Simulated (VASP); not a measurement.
# LiNbO3 (P1) in VASP: single point with LDA

Aim: the single point of LiNbO3 with LDA.

Everything below comes from runs of VASP 6.6.1. Logs are shortened: lines on timing, memory, paths and dates and some standing lists are left out, and cuts for length are marked.

## 1. The cell of the first run

The typed cell holds 10 atoms: a = 5.493 Å, b = 5.493 Å, c = 5.493 Å, α = 55.86°, β = 55.86°, γ = 55.86°.

## 2. Single point, LDA

INCAR reads:

```
PREC = Accurate
ENCUT = 520
EDIFF = 1E-7
ISMEAR = 0
SIGMA = 0.05
LREAL = False
LASPH = True
NELM = 100
ALGO = Normal
ISIF = 2
LWAVE = False
LCHARG = False
GGA = CA
NBANDS = 45
```

KPOINTS reads:

```
Automatic mesh
0
Gamma
  6 6 6
```

POSCAR reads:

```
LiNbO3
1.0
    2.5728411514      1.4854305313      4.6197926500
   -2.5728411514      1.4854305313      4.6197926500
    0.0000000000     -2.9708610626      4.6197926500
Li Nb O
2 2 6
Direct
    0.3567148649      0.3567148649      0.3567148649
    0.6432851351      0.6432851351      0.6432851351
    0.1813002870      0.1273420829      0.1508989899
    0.8930671054      0.8391089013      0.8626658083
    0.5602157378      0.9564037177      0.2200141155
    0.2200141155      0.5602157378      0.9564037177
    0.9564037177      0.2200141155      0.5602157378
    0.4397842622      0.0435962823      0.7799858845
    0.7799858845      0.4397842622      0.0435962823
    0.0435962823      0.7799858845      0.4397842622
```

Potentials or basis: VASP PAW LDA potentials, release 64 (Li_sv, Nb_sv, O).

Run with:

```sh
> cat potpaw_LDA.64/Li_sv/POTCAR potpaw_LDA.64/Nb_sv/POTCAR potpaw_LDA.64/O/POTCAR > POTCAR
> mpirun -np 1 vasp_std > vasp.out
```

OUTCAR:

```text
PREC = Accurate
   ENCUT = 520
   EDIFF = 1E-7
   ISMEAR = 0
   LREAL = False
   LASPH = True
   NELM = 100
   ISIF = 2
   GGA = CA

 ion  position               nearest neighbor table
   1  0.357  0.357  0.357-   9 2.10   8 2.10  10 2.10   7 2.19   6 2.19   5 2.19   3 2.82
   2  0.643  0.643  0.643-   6 2.10   5 2.10   7 2.10  10 2.19   9 2.19   8 2.19
   3  0.181  0.127  0.151-   8 1.86  10 1.90   5 1.91   9 2.06   6 2.07   7 2.07   1 2.82   4 3.04
                             4 3.04   4 3.04
   4  0.893  0.839  0.863-   6 1.70   7 1.88   5 1.92  10 2.14   9 2.14   8 2.29   3 3.04   3 3.04
                             3 3.04
   5  0.560  0.956  0.220-   3 1.91   4 1.92   2 2.10   1 2.19
   6  0.220  0.560  0.956-   4 1.70   3 2.07   2 2.10   1 2.19
   7  0.956  0.220  0.560-   4 1.88   3 2.07   2 2.10   1 2.19
   8  0.440  0.044  0.780-   3 1.86   1 2.10   2 2.19   4 2.29
   9  0.780  0.440  0.044-   3 2.06   1 2.10   4 2.14   2 2.19
  10  0.044  0.780  0.440-   3 1.90   1 2.10   4 2.14   2 2.19

  LATTYP: Found a trigonal (rhomboedric) cell.
 ALAT       =     5.4925858739
 COS(alpha) =     0.5611640167

  Lattice vectors:

 A1 = (   2.5728411514,   1.4854305313,   4.6197926500)
 A2 = (  -2.5728411514,   1.4854305313,   4.6197926500)
 A3 = (   0.0000000000,  -2.9708610626,   4.6197926500)

Analysis of symmetry for initial positions (statically):
=====================================================================
 Subroutine PRICEL returns:
 Original cell was already a primitive cell.

 Routine SETGRP: Setting up the symmetry group for a
 trigonal (rhombohedral) supercell.

 Subroutine GETGRP returns: Found  1 space group operations
 (whereof  1 operations were pure point group operations)
 out of a pool of 12 trial point group operations.

The static configuration has the point symmetry C_1 .

Analysis of symmetry for dynamics (positions and initial velocities):
=====================================================================
 Subroutine PRICEL returns:
 Original cell was already a primitive cell.

 Routine SETGRP: Setting up the symmetry group for a
 trigonal (rhombohedral) supercell.

 Subroutine GETGRP returns: Found  1 space group operations
 (whereof  1 operations were pure point group operations)
 out of a pool of 12 trial point group operations.

The dynamic configuration has the point symmetry C_1 .

 Subroutine INISYM returns: Found  1 space group operations
[... 121 lines left out ...]
   POTIM  = 0.5000    time-step for ionic-motion
   TEBEG  =    0.0;   TEEND  =   0.0 temperature during run
   PSTRESS=    0.0 pullay stress
   NELECT =      68.0000    total number of electrons
   NUPDOWN=      -1.0000    fix difference up-down
   EMIN   =  10.00;   EMAX   =-10.00  energy-range for DOS
   EFERMI =   0.00;   METHOD = LEGACY
   ISMEAR =     0;   SIGMA  =   0.05  broadening in eV -4-tet -1-fermi 0-gaus
   EFERMI_NEDOS =   21; number of points for ismear=-14 and -15
   IALGO  =     38    algorithm
   IMIX   =      4    mixing-type and parameters
     AMIX     =   0.40;   BMIX     =  1.00
     AMIX_MAG =   1.60;   BMIX_MAG =  1.00
  volume/ion in A,a.u.               =      10.59        71.49
  Fermi-wavevector in a.u.,A,eV,Ry     =   1.412206  2.668683 27.134458  1.994326
  Thomas-Fermi vector in A             =   2.533979
   LORBIT       =      0    0 simple, 1 ext, 2 COOP (PROOUT), +10 PAW based schemes
   GGA     = CA    functional components
   LHFCALC =     F    Hartree Fock is set to
   AEXX    =    0.0000 exact exchange contribution
   IVDW    =     0    specifies the selected vdW correction
   LEPSILON=     F    determine dielectric tensor
   LRPA    =     F    only Hartree local field effects (RPA)
 non-spin polarized calculation
 Gauss-broadening in eV      SIGMA  =   0.05
  energy-cutoff  :      520.00
  volume of cell :      105.93
 maximum number of plane-waves:      2892
 NGX is ok and might be reduce to    42
   NGX = 21   NGY = 21   NGZ = 21

 number of electron      67.9999994 magnetization

 Free energy of the ion-electron system (eV)
  ---------------------------------------------------
  ext. energy  EPLUGINS =         0.00000000
  ---------------------------------------------------
  free energy    TOTEN  =       -86.17391311 eV

  energy without entropy =      -86.17391311  energy(sigma->0) =      -86.17391311

 E-fermi :   3.9437     XC(G=0): -11.2986

 val. band max:        3.6079128648   @ k =   0.3333   0.1667   0.0000
 cond. band min:       6.8433884282   @ k =   0.0000   0.0000   0.5000
 fundamental gap:      3.2354755634
 Fermi energy:         3.9437306166

 k-point     1 :       0.0000    0.0000    0.0000
  band No.  band energies     occupation
      1     -50.4982      2.00000
      2     -50.2740      2.00000
      3     -38.0680      2.00000
      4     -37.9825      2.00000
      5     -27.6061      2.00000
      6     -27.1620      2.00000
[... 1141 lines left out ...]
     44      12.2689      0.00000
     45      12.8214      0.00000

 [... further k-points ...]

------------------------ aborting loop because EDIFF is reached ----------------------------------------

  FORCE on cell =-STRESS in cart. coord.  units (eV):
  Direction    XX          YY          ZZ          XY          YZ          ZX
  --------------------------------------------------------------------------------------
  -------------------------------------------------------------------------------------
  Total        7.1888786      0.0549340      0.7131370     -0.5696724     -0.6615038      3.2536694
  in kB      108.7258162      0.8308311     10.7856045     -8.6158213    -10.0046955     49.2090464
  external PRESSURE =      40.1140839 kB  Pullay stress =       0.0000000 kB

 VOLUME and BASIS-vectors are now :
 -----------------------------------------------------------------------------
  energy-cutoff  :      520.00
  volume of cell :      105.93
      direct lattice vectors                 reciprocal lattice vectors
     2.572841151  1.485430531  4.619792650     0.194337688  0.112200916  0.072153310
    -2.572841151  1.485430531  4.619792650    -0.194337688  0.112200916  0.072153310
     0.000000000 -2.970861063  4.619792650     0.000000000 -0.224401833  0.072153310

 POSITION                                       TOTAL-FORCE (eV/Angst)
 -----------------------------------------------------------------------------------
      0.00000      0.00000      4.94385         0.156342     -0.045475      0.579494
      0.00000      0.00000      8.91553         0.245190      0.024571      0.567804
      0.13883      0.01017      2.12299        -2.024512     -0.526380     -3.987025
      0.13883      0.01017     11.98763        -5.288978      0.208179     -4.904863
     -1.01933      1.59920      8.02289         1.026030     -0.166858      1.459648
     -0.87528     -1.68237      8.02289         4.690363      0.017230      2.964329
      1.89461      0.08316      8.02289         0.070623      0.019605      0.649940
      1.01933     -1.59920      5.83649        -0.038724     -0.074746      0.321633
      0.87528      1.68237      5.83649         0.963073      0.480809      1.622826
     -1.89461     -0.08316      5.83649         0.200593      0.063065      0.726213
 -----------------------------------------------------------------------------------
    total drift:                                0.000097     -0.000057      0.000072

  FREE ENERGIE OF THE ION-ELECTRON SYSTEM (eV)
  ---------------------------------------------------
  free  energy   TOTEN  =       -86.1739131112 eV

  energy  without entropy=      -86.1739131112  energy(sigma->0) =      -86.17391311
```

stdout:

```text
POSCAR found type information on POSCAR LiNbO
 POSCAR found :  3 types and      10 ions
 scaLAPACK will be used
 LDA part: xc-table for (Slater(with rela. corr.)+CA(PZ))
 , standard interpolation
 POSCAR, INCAR and KPOINTS ok, starting setup
 FFT: planning ... GRIDC
 FFT: planning ... GRID_SOFT
 FFT: planning ... GRID
 WAVECAR not read
 entering main loop
```

It took 22 min on 1 thread of Intel Xeon 8259CL, shared host; peak memory 0.51 GiB.

Results:

```
Free energy            : -86.1739 eV
Largest force          : 7.216 eV/Å
Band gap on the k mesh : 3.24 eV (least direct gap 3.29 eV)
```

Forces in eV/Å, atoms in the order of the input:
```
Li   0.156 -0.045  0.579
Li   0.245  0.025  0.568
Nb  -2.025 -0.526 -3.987
Nb  -5.289  0.208 -4.905
O    1.026 -0.167  1.460
O    4.690  0.017  2.964
O    0.071  0.020  0.650
O   -0.039 -0.075  0.322
O    0.963  0.481  1.623
O    0.201  0.063  0.726
```

Caveat: the cell differs from its parent crystal (all Nb atoms moved +0.188 Å, as atom 3 towards its neighbour atom 5 (O) at 2.098 Å); the cutoff is under 1.25 times the usual one of these potentials, so pressure, stress and relaxed cells hold a basis-set (Pulay) error; forces of over 1 eV/Å act on the atoms, so gaps and moduli don't describe the material at rest. A k mesh can miss the band edges.
